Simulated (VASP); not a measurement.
Wanted: the native input for a VASP 6.6.1 run.

```yaml
Task: single point
Functional: RPBE
Potentials_or_basis: VASP PAW PBE potentials, release 64 (Rh_pv)
Cutoff: 500 eV
k_mesh: 23 × 23 × 23
Occupations: fermi-dirac, width 0.1 eV
Spin: no spin polarisation
Dipole_correction: no
Further_INCAR_settings: ALGO = Normal; EDIFF = 1e-06; NBANDS = 14
```

The structure of Rh lies in POSCAR:

```
Rh
1.0
    0.0000000000      1.9780383532      1.9780383532
    1.9780383532      0.0000000000      1.9780383532
    1.9780383532      1.9780383532      0.0000000000
Rh
1
Direct
    0.0000000000      0.0000000000      0.0000000000
```

The input as run:

INCAR

```
SYSTEM = Rh
  PREC = Accurate
  ENCUT = 500
  EDIFF = 1E-6
  ISMEAR = -1
  SIGMA = 0.1
  LREAL = .False.
  LASPH = .True.
  NELM = 120
  ALGO = Normal
  ISIF = 2
  LWAVE = .False.
  LCHARG = .True.
  GGA = RP
  LELF = .True.
  LVHAR = .True.
  NBANDS = 14
  GGA_COMPAT = .False.
```

KPOINTS

```
regular mesh
0
Gamma
  23 23 23
  0 0 0
```

Potentials or basis: VASP PAW PBE potentials, release 64 (Rh_pv).

Command:

```bash
$ cat potpaw_PBE.64/Rh_pv/POTCAR > POTCAR
$ mpirun -np 1 vasp_std > vasp.out
```

It gave:

| Quantity | Value |
| --- | --- |
| Pressure | -14.6 GPa |
| Band gap on the k mesh | zero (an odd number of electrons rules out a gap without spin polarisation) |

Caveat: the cell stands under tension; the PAW data sets were made with another functional, which shifts forces and pressure a little.

Run time: 41 s on 1 thread of Intel Xeon 8481C (shared host), peak memory 0.18 GiB.
